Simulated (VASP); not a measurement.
## BAsH2: single point with PBE+D3(BJ)

BAsH2, a slab with vacuum:

```xyz
4
Lattice="3.2180 0.0000 0.0000 -1.6090 2.7869 0.0000 0.0000 0.0000 32.0000" Properties=species:S:1:pos:R:3 pbc="T T T"
B     0.0000    1.8579   16.2430
As    1.6090    0.9290   15.7084
H     0.0000    1.8579   17.3237
H     1.6090    0.9290   14.3417
```

```yaml
Program: VASP 6.6.1
Task: single point
Functional: PBE
Dispersion: D3(BJ)
Potentials_or_basis: VASP PAW PBE potentials, release 64 (B, As, H)
Cutoff: 420 eV
k_mesh: 9 × 9 × 1
Occupations: gaussian, width 0.02 eV
Spin: no spin polarisation
Dipole_correction: yes
Further_INCAR_settings: ALGO = Normal; EDIFF = 1e-06; NBANDS = 13; NELMDL = -8
```

- Largest force: 4.193 eV/Å
- Band gap on the k mesh: 3.52 eV
- Dispersion energy per atom: -0.107 eV

Forces on the atoms (eV/Å):
```
B    0.000  0.000 -1.960
As   0.000  0.000  2.344
H    0.000  0.000  3.809
H    0.000  0.000 -4.193
```

Levels at points of the mesh, in eV from the valence-band top:
```csv
k point,band 2,band 3,band 4,band 5,band 6,band 7,band 8,band 9
"(0.00, 0.00, 0.00)",-7.98,-2.75,0.00,0.00,3.52,4.26,4.51,4.82
```

It took 49 s on 1 thread of Intel Xeon 8481C, with other jobs on the host, peak memory 0.35 GiB.
